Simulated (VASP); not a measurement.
## Ca6Mn2C6O: single point with PBE

Crystal: Ca6Mn2C6O.

```
Mn Ca C O
1.0
     4.48473    2.58926    3.09107
    -4.48473    2.58926    3.09107
     0.00000   -5.17851    3.09107
Mn Ca C O
2 6 6 1
Direct
  0.37701 0.37701 0.37701
  0.62299 0.62299 0.62299
  0.20450 0.35709 0.89291
  0.89291 0.20450 0.35709
  0.35709 0.89291 0.20450
  0.79550 0.64291 0.10709
  0.10709 0.79550 0.64291
  0.64291 0.10709 0.79550
  0.53550 0.28180 0.15680
  0.15680 0.53550 0.28180
  0.28180 0.15680 0.53550
  0.46450 0.71820 0.84320
  0.84320 0.46450 0.71820
  0.71820 0.84320 0.46450
  0.00000 0.00000 0.00000
```

```
Program             : VASP 6.6.1
Task                : single point
Functional          : PBE
Potentials or basis : VASP PAW PBE potentials, release 64 (Mn_pv, Ca_sv, C, O)
Cutoff              : 520 eV
k mesh              : 5 × 5 × 5
Occupations         : fermi-dirac, width 0.1 eV
Spin                : no spin polarisation
```

```yaml
Pressure: 5.4 GPa
Largest_force: 1.922 eV/Å
Band_gap_on_the_k_mesh: zero (band 58 reaches 4.28 eV, above the bottom of band 59 at 3.94 eV)
```

Forces on the atoms (eV/Å):
```
Mn   0.000  0.000 -0.707
Mn   0.000  0.000  0.707
Ca   0.418 -0.522 -0.437
Ca   0.243  0.623 -0.437
Ca  -0.662 -0.101 -0.437
Ca  -0.418  0.522  0.437
Ca  -0.243 -0.623  0.437
Ca   0.662  0.101  0.437
C   -1.292 -1.391  0.300
C    1.850 -0.423  0.300
C   -0.558  1.814  0.300
C    1.292  1.391 -0.300
C   -1.850  0.423 -0.300
C    0.558 -1.814 -0.300
O    0.000  0.000  0.000
```

Stress tensor (GPa, compression positive):
```
 2.13  0.00  0.00
 0.00  2.13  0.00
 0.00  0.00 12.03
```

Levels at points of the mesh, in eV from the Fermi level:
```
           k point  band 54  band 55  band 56  band 57  band 58  band 59  band 60  band 61  band 62  band 63
(0.00, 0.00, 0.00)    -1.16    -0.83    -0.83    -0.71    -0.38    -0.24     0.79     0.79     1.17     1.17
```

It took 17 min on 1 thread of Oxide Virtual Turin-like Processor, with other jobs on the host, peak memory 0.42 GiB.

Caveat: the run has no spin polarisation; forces of over 1 eV/Å act on the atoms, so gaps and moduli don't describe the material at rest. With open d or f shells a metallic result of PBE can be an artefact of self-interaction; +U or a hybrid may open a gap.
